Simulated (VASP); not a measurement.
# Co: single point with PBEsol

Co:

```
Co
1.0
     0.00000    1.65790    1.65790
     1.65790    0.00000    1.65790
     1.65790    1.65790    0.00000
Co
1
Direct
  0.00000 0.00000 0.00000
```

This cell differs from its parent crystal: volume scaled by 0.92.

```json
{
 "Program": "VASP 6.6.1",
 "Task": "single point",
 "Functional": "PBEsol",
 "Potentials or basis": "VASP PAW PBE potentials, release 64 (Co)",
 "Cutoff": "520 eV",
 "k mesh": "18 × 18 × 18",
 "Occupations": "fermi-dirac, width 0.1 eV",
 "Spin": "no spin polarisation",
 "Dipole correction": "no",
 "Further INCAR settings": "ALGO = Normal; EDIFF = 1e-06; NBANDS = 10"
}
```

- Pressure: 27.4 GPa

Levels at points of the mesh, in eV from the Fermi level:
| k point | band 2 | band 3 | band 4 | band 5 | band 6 | band 7 |
| --- | --- | --- | --- | --- | --- | --- |
| (0.00, 0.00, 0.00) | -2.32 | -2.32 | -2.32 | -0.67 | -0.67 | 24.42 |
| (0.50, 0.00, 0.00) | -2.40 | -2.40 | -0.31 | 0.42 | 0.42 | 8.30 |
| (0.50, 0.50, 0.00) | -5.00 | 0.41 | 0.69 | 0.69 | 2.97 | 12.00 |

It took 24 s on 1 thread of Intel(R) Xeon(R) Platinum 8259CL CPU @ 2.50GHz (Skylake/Cascade Lake) (shared host), peak memory 0.13 GiB.

Caveat: the PAW data sets were made with another functional, which shifts forces and pressure a little; the run has no spin polarisation. Spin polarisation is off, so any magnetic state and its effect on volume and gap are missing.
